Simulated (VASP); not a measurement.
A run of VASP 6.6.1:

Contents of POSCAR:

```
InSb
1.0
    0.0000000000      3.3778984092      3.1718515037
    3.3778984092      0.0000000000      3.1718515037
    3.3778984092      3.3778984092      0.0000000000
In Sb
1 1
Direct
    0.0000000000      0.0000000000      0.0000000000
    0.2500000000      0.2500000000      0.2500000000
```

Contents of INCAR.step1:

```
SYSTEM = InSb
PREC = Accurate
ENCUT = 400
EDIFF = 1E-5
ISMEAR = -1
SIGMA = 0.02
LREAL = .False.
LASPH = .True.
NELM = 120
ALGO = Normal
ISIF = 2
LWAVE = .True.
LCHARG = .False.
GGA = PE
NBANDS = 21
GGA_COMPAT = .False.
```

INCAR.step2

```
SYSTEM = InSb
PREC = Accurate
ENCUT = 400
EDIFF = 1E-6
ISMEAR = -1
SIGMA = 0.02
LREAL = .False.
LASPH = .True.
NELM = 120
ALGO = Normal
ISIF = 2
LWAVE = .False.
LCHARG = .False.
GGA = PE
LHFCALC = .True.
HFSCREEN = 0.2079
PRECFOCK = Normal
ISTART = 1
NBANDS = 21
GGA_COMPAT = .False.
```

The input KPOINTS:

```
Automatic mesh
0
Gamma
  4 4 4
  0 0 0
```

Potentials or basis: VASP PAW PBE potentials, release 64 (In_d, Sb_d_GW).

Command:

```console
$ cat potpaw_PBE.64/In_d/POTCAR potpaw_PBE.64/Sb_d_GW/POTCAR > POTCAR
$ cp INCAR.step1 INCAR
$ mpirun -np 1 vasp_std > vasp.out
$ cp INCAR.step2 INCAR
$ mpirun -np 1 vasp_std > vasp.out
```

Hardware: 1 thread of AMD EPYC 9R45 96-Core Processor (Zen 5), on a shared host.

**Question.** How long does it take, and how much memory?

**Answer.** Wall time 8.8 min on 1 thread of AMD EPYC 9R45 96-Core Processor (Zen 5) (shared host), peak memory 0.28 GiB. Counts: k points 13.
